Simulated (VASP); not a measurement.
Wanted: the native input for a VASP 6.6.1 run.

```yaml
Task: single point
Functional: PBE
Potentials_or_basis: VASP PAW PBE potentials, release 64 (Be, Zn, O)
Cutoff: 600 eV
k_mesh: 4 × 4 × 4
Occupations: gaussian, width 0.15 eV
Spin: no spin polarisation
Dipole_correction: no
Further_INCAR_settings: ALGO = Normal; EDIFF = 1e-06; NBANDS = 26
```

The structure of Be2ZnO3 lies in POSCAR:

```
Be2ZnO3
1.0
    0.0000000000      4.4266618645      2.8624316766
    2.6060436861      0.0000000000      2.8624316766
    2.6060436861      4.4266618645      0.0000000000
Be Zn O
2 1 3
Direct
    0.3295893532      0.6704106468      0.3295893532
    0.6704106468      0.3295893532      0.6704106468
    0.0000000000      0.0000000000      0.0000000000
    0.5000000000      0.5000000000      0.5000000000
    0.5000000000      0.5000000000      0.0000000000
    0.0000000000      0.0000000000      0.5000000000
```

The cell was generated, and may not be a known phase.

The input as run:

INCAR

```
PREC = Accurate ; ENCUT = 600
EDIFF = 1E-6 ; ISMEAR = 0
SIGMA = 0.15 ; LREAL = False
LASPH = True ; NELM = 120
ALGO = Normal ; ISIF = 2
LWAVE = False ; LCHARG = True
GGA = PE ; LELF = True
LVHAR = True ; NBANDS = 26
GGA_COMPAT = False
```

KPOINTS

```
regular mesh
0
Gamma
  4 4 4
```

Potentials or basis: VASP PAW PBE potentials, release 64 (Be, Zn, O).

Command:

```console
$ cat potpaw_PBE.64/Be/POTCAR potpaw_PBE.64/Zn/POTCAR potpaw_PBE.64/O/POTCAR > POTCAR
$ mpirun -np 1 vasp_std > vasp.out
```

It gave:

The pressure is -0.2 GPa. The largest force is 0.005 eV/Å and the band gap on the k mesh is zero (bands 17 and 18 overlap by 0.28 eV).

Caveat: the k points lie up to 0.44 Å⁻¹ apart; semilocal functionals underestimate gaps, and a narrow one can read as zero.

It took 57 s on 1 thread of Intel Xeon 8481C, on a shared host, peak memory 0.24 GiB.
